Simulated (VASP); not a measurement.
A run of VASP 6.6.1:

The input INCAR:

```
SYSTEM = AlIn2B2As
  PREC = Accurate
  ENCUT = 500
  EDIFF = 1E-6
  ISMEAR = 0
  SIGMA = 0.2
  LREAL = .False.
  LASPH = .True.
  NELM = 120
  ALGO = Normal
  ISIF = 2
  LWAVE = .False.
  LCHARG = .False.
  GGA = PE
  NBANDS = 29
  GGA_COMPAT = .False.
```

KPOINTS

```
Automatic mesh
0
Gamma
  4 4 3
  0 0 0
```

POSCAR

```
AlIn2B2As
1.0
    3.7195254450      0.0000000000      0.0000000000
   -1.8597627225      3.2212035254      0.0000000000
    0.0000000000      0.0000000000      9.4971191986
Al In B As
1 2 2 1
Direct
    0.6666666667      0.3333333333      0.5000000000
    0.0000000000      0.0000000000      0.2935297318
    0.0000000000      0.0000000000      0.7064702682
    0.3333333333      0.6666666667      0.9104037516
    0.3333333333      0.6666666667      0.0895962484
    0.0000000000      0.0000000000      0.0000000000
```

Potentials or basis: VASP PAW PBE potentials, release 64 (Al, In_d, B, As).

Command:

```sh
$ cat potpaw_PBE.64/Al/POTCAR potpaw_PBE.64/In_d/POTCAR potpaw_PBE.64/B/POTCAR potpaw_PBE.64/As/POTCAR > POTCAR
$ mpirun -np 1 vasp_std > vasp.out
```

Hardware: 1 thread of Intel Xeon 8481C (shared host).

Problem. How long does it take, and how much memory?

Solution. Wall time 17 s on 1 thread of Intel Xeon 8481C, on a shared host, peak memory 0.24 GiB. Counts: scf iterations 13, k points 8.
